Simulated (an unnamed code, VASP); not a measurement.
## Two plane-wave programs on Si

```
Si
1.0
     3.83100    0.00000    0.00000
    -1.91550    3.31774    0.00000
     0.00000    0.00000   28.00000
Si
2
Cartesian
  0.0000 2.2118 14.0715
  1.9155 1.1059 13.9285
```

Alike in both runs: task single point; functional LDA; k mesh 15 × 15 × 1; occupations gaussian, width 0.1 eV; no spin polarisation.

|  | VASP | unnamed code |
| --- | --- | --- |
| version | VASP 6.6.1 | unnamed code |
| potentials or method | VASP PAW LDA potentials, release 64 (Si) | scalar-relativistic, plane waves, PAW |
| plane-wave cutoff (eV) | 520 | 420 |
| valence electrons in the cell | 8 | 8 |

VASP gave:

```
gap on the k mesh at the Fermi level (eV) : none
rms of the force components (eV/Å)        : 0.067
```

Question: Which values does the unnamed code return?

Answer: gap on the k mesh at the Fermi level (eV): none; rms of the force components (eV/Å): 0.066.

The unnamed code warns that its potentials were made for another functional, while VASP's fit it. LDA's correlation is that of Perdew and Zunger in VASP and of Perdew and Wang (1992) in the unnamed code. Atom by atom the forces differ by 0.001 eV/Å (rms over components). A gap of «none» marks a metal or a gap that the smearing closes.

Cost of the runs:

- unnamed code: 5.5 s of wall time on 1 thread of an Arm Neoverse V1, started by `dft run input.yaml --threads 1 --pin off --max-ram 3072MiB --backend cpu --events-out ev --progress --plain --runs-dir out`.

Each run was timed once on a host shared with other jobs, which can slow it. A run may also have computed things that aren't shown. The unnamed code was a development build.
